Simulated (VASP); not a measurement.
Wanted: the native input for a VASP 6.6.1 run.

| Property | Result |
| --- | --- |
| Task | single point |
| Functional | PBEsol |
| Potentials or basis | VASP PAW PBE potentials, release 64 (Zr_sv, H) |
| Cutoff | 520 eV |
| k mesh | 3 × 2 × 3 |
| Occupations | gaussian, width 0.05 eV |
| Spin | no spin polarisation |
| Dipole correction | no |
| Further INCAR settings | ALGO = Normal; EDIFF = 1e-06; NBANDS = 84 |

The structure of Zr12H (a cell with a defect) lies in POSCAR:

```
Zr12H
1.0
    6.4600000000      0.0000000000      0.0000000000
   -4.8450000000      8.3917860000      0.0000000000
    0.0000000000      0.0000000000      5.1453900000
Zr H
12 1
Direct
    0.0022397122      0.0025004212     -0.0013831799
    0.1623799058      0.2186029291      0.5007497974
    0.0034714802      0.3312501058      0.0073578485
    0.1724361614      0.5566533751      0.5089359602
    0.0038843394      0.6722201925      0.0053208795
    0.1683226808      0.8906605817      0.5047327802
    0.4981367855     -0.0031810868     -0.0028462371
    0.6627153168      0.2155306391      0.4952003638
    0.4939939973      0.3310351336     -0.0088234322
    0.6626072687      0.5561832725      0.4929476677
    0.5040778810      0.6687789703     -0.0006870228
    0.6644976297      0.8850754774      0.5024546244
    0.8328469129      0.4433052749      0.2504270813
```

One way to write it, as run:

INCAR

```
ALGO     = Normal         # electronic algorithm
EDIFF    = 1E-6           # SCF threshold, eV
ENCUT    = 520            # plane-wave cutoff, eV
GGA      = PS             # functional
ISIF     = 2              # what is computed and relaxed
ISMEAR   = 0              # smearing method
LASPH    = T              # aspherical terms in the spheres
LCHARG   = T              # write CHGCAR
LELF     = T              # ELF
LREAL    = F              # projectors in reciprocal space
LVHAR    = T            
LWAVE    = F              # write WAVECAR
NBANDS   = 84             # bands
NELM     = 100            # most SCF steps
PREC     = Accurate       # precision mode
SIGMA    = 0.05           # smearing width, eV
```

KPOINTS

```
k-points
0
Gamma
  3 2 3
```

Potentials or basis: VASP PAW PBE potentials, release 64 (Zr_sv, H).

Run with:

```sh
$ cat potpaw_PBE.64/Zr_sv/POTCAR potpaw_PBE.64/H/POTCAR > POTCAR
$ mpirun -np 1 vasp_std > vasp.out
```

Results of the run:

```yaml
Pressure: -2.4 GPa
Largest_force: 0.017 eV/Å
Band_gap_on_the_k_mesh: zero (an odd number of electrons rules out a gap without spin polarisation)
```

Caveat: the k points lie up to 0.41 Å⁻¹ apart, too coarse for converged energies and pressures of a metal; the PAW data sets were made with another functional, which shifts forces and pressure a little.

Run time: 3.9 min on 1 thread of Intel(R) Xeon(R) 6975P-C (Granite Rapids), with other jobs on the host, peak memory 0.42 GiB.
